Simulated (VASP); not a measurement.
# WS3 in VASP: notebook

Runs on WS3. Level: PBE+D3(BJ). Tasks: single point.

Everything below comes from runs of VASP 6.6.1. Logs are shortened: lines on timing, memory, paths and dates and some standing lists are left out, and cuts for length are marked.

### 1 The cell of the first run

The cell holds a slab with vacuum, 4 atoms: a = 3.160 Å, b = 3.160 Å, c = 18.652 Å, α = 90.00°, β = 90.00°, γ = 120.00°.

### 2 Single point, PBE+D3(BJ), collinear spin

File INCAR:

```
PREC = Accurate ; ENCUT = 400
EDIFF = 1E-6 ; ISMEAR = 0
SIGMA = 0.05 ; LREAL = False
LASPH = True ; NELM = 200
ALGO = Normal ; ISIF = 2
LWAVE = False ; LCHARG = False
ISPIN = 2 ; MAGMOM = 0 0 0 2
LORBIT = 11 ; LMAXMIX = 4
LDIPOL = True ; IDIPOL = 3
DIPOL = 0.5 0.5 0.346 ; GGA = PE
IVDW = 12 ; NBANDS = 28
GGA_COMPAT = False ; NELMDL = -8
```

File KPOINTS:

```
Automatic mesh
0
Gamma
  9 9 1
```

File POSCAR:

```
WS3
1.0
    3.1595943651      0.0000000000      0.0000000000
   -1.5797971825      2.7362889858      0.0000000000
    0.0000000000      0.0000000000     18.6518813475
W S
1 3
Direct
    0.0000000000      0.0000000000      0.2989478954
    0.3333333333      0.6666666667      0.3834402125
    0.3333333333      0.6666666667      0.2144555783
    0.3333333333      0.6666666667      0.4856096682
```

Potentials or basis: VASP PAW PBE potentials, release 64 (W_sv, S).

Launch:

```sh
$ cat potpaw_PBE.64/W_sv/POTCAR potpaw_PBE.64/S/POTCAR > POTCAR
$ mpirun -np 1 vasp_std > vasp.out
```

OUTCAR:

```text
PREC = Accurate
   ENCUT = 400
   EDIFF = 1E-6
   ISMEAR = 0
   LREAL = False
   LASPH = True
   NELM = 200
   ISIF = 2
   ISPIN = 2
   LORBIT = 11
   GGA = PE
   IVDW = 12
   NELMDL = -8
 IVDW          = 12

 ion  position               nearest neighbor table
   1  0.000  0.000  0.299-   2 2.41   3 2.41   2 2.41   3 2.41   2 2.41   3 2.41
   2  0.333  0.667  0.383-   4 1.91   1 2.41   1 2.41   1 2.41
   3  0.333  0.667  0.214-   1 2.41   1 2.41   1 2.41
   4  0.333  0.667  0.486-   2 1.91

  LATTYP: Found a hexagonal cell.
 ALAT       =     3.1595943651
 C/A-ratio  =     5.9032518710

  Lattice vectors:

 A1 = (   3.1595943651,   0.0000000000,   0.0000000000)
 A2 = (  -1.5797971825,   2.7362889858,   0.0000000000)
 A3 = (   0.0000000000,   0.0000000000,  18.6518813475)

Analysis of symmetry for initial positions (statically):
=====================================================================
 Subroutine PRICEL returns:
 Original cell was already a primitive cell.

 Routine SETGRP: Setting up the symmetry group for a
 hexagonal supercell.

 Subroutine GETGRP returns: Found  6 space group operations
 (whereof  6 operations were pure point group operations)
 out of a pool of 24 trial point group operations.

The static configuration has the point symmetry C_3v.

Analysis of symmetry for dynamics (positions and initial velocities):
=====================================================================
 Subroutine PRICEL returns:
 Original cell was already a primitive cell.

 Routine SETGRP: Setting up the symmetry group for a
 hexagonal supercell.

 Subroutine GETGRP returns: Found  6 space group operations
 (whereof  6 operations were pure point group operations)
 out of a pool of 24 trial point group operations.

The dynamic configuration has the point symmetry C_3v.

Analysis of structural, dynamic, and magnetic symmetry:
=====================================================================
 Subroutine PRICEL returns:
 Original cell was already a primitive cell.

 Routine SETGRP: Setting up the symmetry group for a
 hexagonal supercell.

 Subroutine GETGRP returns: Found  6 space group operations
 (whereof  6 operations were pure point group operations)
 out of a pool of 24 trial point group operations.

The overall configuration has the point symmetry C_3v.

 Subroutine INISYM returns: Found  6 space group operations
 (whereof  6 operations are pure point group operations),
 and found     1 'primitive' translations

----------------------------------------------------------------------------------------

                                     Primitive cell

  volume of cell :     161.2560

  direct lattice vectors                    reciprocal lattice vectors
     3.159594365  0.000000000  0.000000000     0.316496323  0.182729238  0.000000000
    -1.579797182  2.736288986  0.000000000     0.000000000  0.365458475  0.000000000
     0.000000000  0.000000000 18.651881348     0.000000000  0.000000000  0.053613895

  length of vectors
     3.159594365  3.159594365 18.651881348     0.365458475  0.365458475  0.053613895

  position of ions in fractional coordinates (direct lattice)
     0.000000000  0.000000000  0.298947895
     0.333333333  0.666666667  0.383440212
     0.333333333  0.666666667  0.214455578
     0.333333333  0.666666667  0.485609668

  ion indices of the primitive-cell ions
   primitive index   ion index
                 1           1
                 2           2
                 3           3
                 4           4

----------------------------------------------------------------------------------------

 KPOINTS: Automatic mesh

Automatic generation of k-mesh.
 Grid dimensions read from file:
 generate k-points for:    9    9    1

 Generating k-lattice:

  Cartesian coordinates                     Fractional coordinates (reciprocal lattice)
     0.035166258  0.020303249  0.000000000     0.111111111  0.000000000  0.000000000
     0.000000000  0.040606497  0.000000000     0.000000000  0.111111111  0.000000000
     0.000000000  0.000000000  0.053613895     0.000000000  0.000000000  1.000000000

  Length of vectors
     0.040606497  0.040606497  0.053613895

  Shift w.r.t. Gamma in fractional coordinates (k-lattice)
     0.000000000  0.000000000  0.000000000

 Subroutine IBZKPT returns following result:
 ===========================================

 Found     12 irreducible k-points:

 Following reciprocal coordinates:
            Coordinates               Weight
  0.000000  0.000000  0.000000      1.000000
  0.111111  0.000000  0.000000      6.000000
  0.222222 -0.000000  0.000000      6.000000
  0.333333 -0.000000  0.000000      6.000000
  0.444444 -0.000000  0.000000      6.000000
  0.111111  0.111111  0.000000      6.000000
  0.222222  0.111111  0.000000     12.000000
  0.333333  0.111111  0.000000     12.000000
  0.444444  0.111111  0.000000      6.000000
  0.222222  0.222222  0.000000      6.000000
  0.333333  0.222222  0.000000     12.000000
  0.333333  0.333333  0.000000      2.000000
   k-points           NKPTS =     12   k-points in BZ     NKDIM =     12   number of bands    NBANDS=     28
   number of dos      NEDOS =    301   number of ions     NIONS =      4
   total plane-waves  NPLWV =  72576
   dimension x,y,z NGX =    24 NGY =   24 NGZ =  126
   dimension x,y,z NGXF=    48 NGYF=   48 NGZF=  252
   ions per type =               1   3
   NGX,Y,Z   is equivalent  to a cutoff of  12.63, 12.63, 11.23 a.u.
   NGXF,Y,Z  is equivalent  to a cutoff of  25.26, 25.26, 22.46 a.u.
 SYSTEM =  unknown system
   PREC   = accura    normal or accurate (medium, high low for compatibility)
   ISTART =      0    job   : 0-new  1-cont  2-samecut
   ICHARG =      2    charge: 1-file 2-atom 10-const
   ISPIN  =      2    spin polarized calculation?
   LNONCOLLINEAR =      F non collinear calculations
   LSORBIT =      F    spin-orbit coupling
   LASPH  =      T    aspherical Exc in radial PAW
   ENCUT  =  400.0 eV  29.40 Ry    5.42 a.u.   5.15  5.15 30.42*2*pi/ulx,y,z
   NELM   =    200;   NELMIN=  2; NELMDL= -8     # of ELM steps
   EDIFF  = 0.1E-05   stopping-criterion for ELM
   LREAL  =      F    real-space projection
[... 7 lines left out ...]
   TEBEG  =    0.0;   TEEND  =   0.0 temperature during run
   PSTRESS=    0.0 pullay stress
   NELECT =      32.0000    total number of electrons
   NUPDOWN=      -1.0000    fix difference up-down
   EMIN   =  10.00;   EMAX   =-10.00  energy-range for DOS
   EFERMI =   0.00;   METHOD = LEGACY
   ISMEAR =     0;   SIGMA  =   0.05  broadening in eV -4-tet -1-fermi 0-gaus
   EFERMI_NEDOS =   21; number of points for ismear=-14 and -15
   IALGO  =     38    algorithm
   IMIX   =      4    mixing-type and parameters
     AMIX     =   0.40;   BMIX     =  1.00
     AMIX_MAG =   1.60;   BMIX_MAG =  1.00
  volume/ion in A,a.u.               =      40.31       272.05
  Fermi-wavevector in a.u.,A,eV,Ry     =   0.954889  1.804478 12.405966  0.911813
  Thomas-Fermi vector in A             =   2.083677
   LORBIT       =     11    0 simple, 1 ext, 2 COOP (PROOUT), +10 PAW based schemes
   GGA     = PE    functional components
   LHFCALC =     F    Hartree Fock is set to
   AEXX    =    0.0000 exact exchange contribution
   IVDW    =    12    specifies the selected vdW correction
   LEPSILON=     F    determine dielectric tensor
   LRPA    =     F    only Hartree local field effects (RPA)
 spin polarized calculation
 Gauss-broadening in eV      SIGMA  =   0.05
  energy-cutoff  :      400.00
  volume of cell :      161.26
 maximum number of plane-waves:      2946
 NGX is ok and might be reduce to    24
   NGX = 11   NGY = 11   NGZ = 61

 dipolmoment           0.000000      0.000000      0.078111 electrons x Angstroem

 number of electron      31.9999996 magnetization      -0.0000030

 number of electron      31.9999996 magnetization       0.0000333

 dipolmoment           0.000000      0.000000     -0.005413 electrons x Angstroem

 Free energy of the ion-electron system (eV)
  ---------------------------------------------------
  ext. energy  EPLUGINS =         0.00000000
  ---------------------------------------------------
  free energy    TOTEN  =       -25.95701692 eV

  energy without entropy =      -25.95701692  energy(sigma->0) =      -25.95701692

 E-fermi :   0.8970     XC(G=0):  -5.1774

 val. band max:        0.6216588494   @ k =   0.0000   0.0000   0.0000
 cond. band min:       1.2428643270   @ k =   0.2222   0.2222   0.0000
 fundamental gap:      0.6212054775
 Fermi energy:         0.8969761104

 spin component 1

 k-point     1 :       0.0000    0.0000    0.0000
  band No.  band energies     occupation
      1     -74.1126      1.00000
      2     -38.4323      1.00000
      3     -38.2155      1.00000
      4     -38.2155      1.00000
      5     -16.9848      1.00000
      6     -14.4408      1.00000
[... 20 lines left out ...]
     27       8.2261      0.00000
[... 318 lines left out ...]
      5     -15.4316      1.00000
      6     -12.5790      1.00000
[... 20 lines left out ...]
     27      10.5624      0.00000
     28      10.9082      0.00000
 Fermi energy:         0.8969761104

 spin component 2

 k-point     1 :       0.0000    0.0000    0.0000
  band No.  band energies     occupation
      1     -74.1126      1.00000
      2     -38.4323      1.00000
      3     -38.2155      1.00000
      4     -38.2155      1.00000
      5     -16.9848      1.00000
      6     -14.4408      1.00000
[... 20 lines left out ...]
     27       8.2063      0.00000
[... 319 lines left out ...]
      6     -12.5790      1.00000
[... 20 lines left out ...]
     27      10.5621      0.00000
     28      10.8935      0.00000

------------------------ aborting loop because EDIFF is reached ----------------------------------------

 vacuum level on the upper side and lower side of the slab       (xc-potential included)        -0.055         0.055

 Edisp (eV)   -1.38064

 E8    (eV) :    -0.5976

  FORCE on cell =-STRESS in cart. coord.  units (eV):
  Direction    XX          YY          ZZ          XY          YZ          ZX
  --------------------------------------------------------------------------------------
  -------------------------------------------------------------------------------------
  Total       3.07586     3.07586    -1.02681     0.00000     0.00000     0.00000
  in kB      30.56053    30.56053   -10.20198     0.00000     0.00000     0.00000
  external pressure =       16.97 kB  Pullay stress =        0.00 kB

 VOLUME and BASIS-vectors are now :
 -----------------------------------------------------------------------------
  energy-cutoff  :      400.00
  volume of cell :      161.26
      direct lattice vectors                 reciprocal lattice vectors
     3.159594365  0.000000000  0.000000000     0.316496323  0.182729238  0.000000000
    -1.579797182  2.736288986  0.000000000     0.000000000  0.365458475  0.000000000
     0.000000000  0.000000000 18.651881348     0.000000000  0.000000000  0.053613895

 POSITION                                       TOTAL-FORCE (eV/Angst)
 -----------------------------------------------------------------------------------
      0.00000      0.00000      5.57594         0.000000      0.000000     -0.133500
     -0.00000      1.82419      7.15188        -0.000000     -0.000000      0.046239
     -0.00000      1.82419      4.00000        -0.000000      0.000000      0.266690
     -0.00000      1.82419      9.05753         0.000000     -0.000000     -0.179428
 -----------------------------------------------------------------------------------
    total drift:                                0.000000     -0.000000      0.000019

  FREE ENERGIE OF THE ION-ELECTRON SYSTEM (eV)
  ---------------------------------------------------
  free  energy   TOTEN  =       -27.3376570125 eV

  energy  without entropy=      -27.3376570125  energy(sigma->0) =      -27.33765701

 vacuum level on the upper side and lower side of the slab         5.177         5.288

 total charge

# of ion       s       p       d       tot
------------------------------------------
    1        2.309   6.313   3.468  12.090
    2        1.302   2.397   0.000   3.699
    3        1.358   2.359   0.000   3.717
    4        1.379   2.309   0.000   3.688
--------------------------------------------------
tot          6.348  13.378   3.468  23.194

 magnetization (x)

# of ion       s       p       d       tot
------------------------------------------
    1        0.000   0.000   0.000   0.000
    2        0.000   0.000   0.000   0.000
    3        0.000   0.000   0.000   0.000
    4       -0.000  -0.000   0.000  -0.000
--------------------------------------------------
tot         -0.000  -0.000   0.000  -0.000
```

Wall time 1.8 min (1 thread of Intel Xeon Platinum 8488C (Sapphire Rapids), shared host); peak memory 0.34 GiB.

Results:

| Item | Value |
| --- | --- |
| Free energy | -27.3377 eV |
| Largest force | 0.267 eV/Å |
| Band gap on the k mesh | 0.62 eV (least direct gap 1.05 eV) |
| Net moment | 0.00 μB per cell |
| Valence electrons inside the program's atomic spheres | W 12.09; S 3.70, 3.72, 3.69 |
| Dispersion energy per atom | -0.345 eV |

Forces in eV/Å, atoms in the order of the input:
```
W    0.000  0.000 -0.134
S    0.000  0.000  0.046
S    0.000  0.000  0.267
S    0.000  0.000 -0.179
```

Levels at points of the mesh, in eV from the valence-band top:
Spin up:
```tsv
k point	band 12	band 13	band 14	band 15	band 16	band 17	band 18	band 19	band 20	band 21
(0.00, 0.00, 0.00)	-2.84	-2.84	-1.75	0.00	0.00	2.01	2.01	2.70	2.80	2.80
```
Spin down:
| k point | band 14 | band 15 | band 16 | band 17 | band 18 | band 19 |
| --- | --- | --- | --- | --- | --- | --- |
| (0.00, 0.00, 0.00) | -1.75 | 0.00 | 0.00 | 2.01 | 2.01 | 2.70 |

Caveat: spin-orbit coupling is left out, which moves the levels of the heavy elements.

### 3 Single point, PBE+D3(BJ), collinear spin

File INCAR:

```
SYSTEM = WS3
PREC = Accurate ; ENCUT = 400
EDIFF = 1E-6 ; ISMEAR = 0
SIGMA = 0.05 ; LREAL = .False.
LASPH = .True. ; NELM = 200
ALGO = Normal ; ISIF = 2
LWAVE = .False. ; LCHARG = .False.
ISPIN = 2 ; MAGMOM = 0 0 0 2
LORBIT = 11 ; LMAXMIX = 4
LDIPOL = .True. ; IDIPOL = 3
DIPOL = 0.5 0.5 0.359 ; GGA = PE
IVDW = 12 ; NBANDS = 28
GGA_COMPAT = .False. ; NELMDL = -8
```

File KPOINTS:

```
regular mesh
0
Gamma
  9 9 1
  0 0 0
```

POSCAR: that of step 2 with these lines changed.

```diff
@@ -11,2 +11,2 @@
     0.3333333333      0.6666666667      0.2144555783
-    0.3333333333      0.6666666667      0.4856096682
+    0.6666666667      1.3333333333      0.5376473327
```

Potentials or basis: VASP PAW PBE potentials, release 64 (W_sv, S).

Launch:

```sh
$ cat potpaw_PBE.64/W_sv/POTCAR potpaw_PBE.64/S/POTCAR > POTCAR
$ mpirun -np 1 vasp_std > vasp.out
```

Run time: 2.1 min. Hardware: 1 thread of Intel Xeon Platinum 8488C (Sapphire Rapids), shared host; peak memory 0.33 GiB.

Results (log left out):

| Quantity | Value |
| --- | --- |
| Free energy | -27.0418 eV |
| Largest force | 0.120 eV/Å |
| Net moment | 0.72 μB per cell |
| Site moments | W +0.05; S +0.02, +0.00, +0.39 μB |
| Valence electrons inside the program's atomic spheres | W 12.03; S 3.71, 3.72, 3.44 |
| Dispersion energy per atom | -0.314 eV |

Forces on the atoms (eV/Å):
```
W    0.000  0.000  0.120
S    0.000  0.000 -0.090
S    0.000  0.000 -0.036
S    0.000  0.000  0.006
```

Levels at points of the mesh, in eV from the Fermi level:
Spin up:
```tsv
k point	band 12	band 13	band 14	band 15	band 16	band 17	band 18	band 19	band 20	band 21
(0.00, 0.00, 0.00)	-1.77	-1.77	-1.46	0.02	1.54	1.54	2.75	2.75	2.88	2.88
```
Spin down:
```tsv
k point	band 13	band 14	band 15	band 16	band 17	band 18	band 19	band 20
(0.00, 0.00, 0.00)	-1.74	-1.12	0.22	2.07	2.07	2.77	2.77	2.91
```

Caveat: a moment this small can come from the mesh or the smearing; spin-orbit coupling is left out, which moves the levels of the heavy elements.

(Part 1 of 2 ends here.)

The gap in the log of VASP goes by the Fermi energy; the results here count the filled bands.